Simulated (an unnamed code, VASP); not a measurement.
**AlGa2N2: VASP beside the unnamed code**

Contents of INCAR:

```
ALGO = Normal ; EDIFF = 1E-6
ENCUT = 520 ; GGA = PE
ISIF = 2 ; ISMEAR = 0
ISPIN = 2 ; LASPH = True
LCHARG = True ; LELF = True
LORBIT = 11 ; LREAL = False
LVHAR = True ; LWAVE = False
MAGMOM = 0 0 0 1 1 ; NBANDS = 32
NELM = 150 ; PREC = Accurate
SIGMA = 0.1
```

KPOINTS

```
k-points
0
Gamma
  6 6 6
```

File POSCAR:

```
AlGa2N2
1.0
   -1.9128911300      1.9128911300      4.6997968400
    1.9128911300     -1.9128911300      4.6997968400
    1.9128911300      1.9128911300     -4.6997968400
Al Ga N
1 2 2
Direct
    0.0000000000      0.0000000000      0.0000000000
    0.7500000000      0.2500000000      0.5000000000
    0.2500000000      0.7500000000      0.5000000000
    0.3880000100      0.3880000100      0.0000000000
    0.6119999900      0.6119999900      0.0000000000
```

Input for the unnamed code:

```yaml
crystal:
  lattice:
    - [-1.91289113, 1.91289113, 4.69979684]
    - [1.91289113, -1.91289113, 4.69979684]
    - [1.91289113, 1.91289113, -4.69979684]
  atoms:
    - { symbol: Al, position: [0.0, 0.0, 0.0] }
    - { symbol: Ga, position: [0.75, 0.25, 0.5] }
    - { symbol: Ga, position: [0.25, 0.75, 0.5] }
    - { symbol: "N", position: [0.38800001, 0.38800001, 0.0], spin: 1.0 }
    - { symbol: "N", position: [0.61199999, 0.61199999, 0.0], spin: 1.0 }
basis:
  ecutwfc: 420
kpoints:
  mp_grid: { grid: [6, 6, 6] }
hamiltonian:
  xc: pbe
scf:
  occupations: { method: gaussian, width: 0.1 }
  lower_state_search: "off"
output:
  forces: true
  stress: true
  eigenvalues: true
  populations: true
magnetization:
  spin_polarized: true
```

Change from the starting cell: species swapped into the LiCu2P2 type (I4/mmm, No. 139).

Alike in both runs: task single point; functional PBE; k mesh 6 × 6 × 6; occupations gaussian, width 0.1 eV; collinear spin.

|  | VASP | unnamed code |
| --- | --- | --- |
| version | VASP 6.6.1 | unnamed code |
| potentials or method | VASP PAW PBE potentials, release 64 (Al, Ga_d, N) | scalar-relativistic, plane waves, PAW |
| plane-wave cutoff (eV) | 520 | 420 |
| valence electrons in the cell | 39 | 39 |

```tsv
	VASP	unnamed code	unnamed code less VASP
gap on the k mesh at the Fermi level (eV)	none	none	-
pressure (GPa)	-2.2	-2.4	-0.16
traceless stress, the component that is largest in VASP (GPa)	1.06	1.15	+0.083
rms of the force components (eV/Å)	0.727	0.740	+0.0122
net moment per atom (μB)	0.00	0.00	0.000
```

Atom by atom the forces differ by 0.012 eV/Å (rms over components). A gap of «none» marks a metal or a gap that the smearing closes. With one functional, cell and mesh, what is left measures potentials, basis and numerics. The unnamed code's warnings: seeded moment not kept.

The k mesh is coarse, so the values compare programs but aren't converged.

Run times:

- unnamed code: 22 s of wall time on 1 thread of an Intel Xeon at 2.5 GHz (Skylake/Cascade Lake), started by `dft run input.yaml --threads 1 --pin off --max-ram 2560MiB --backend cpu --events-out ev --progress --plain --runs-dir out`.

Each run was timed once on a shared host, so it is rough. A run may also have computed things that aren't shown. The unnamed code was a development build.
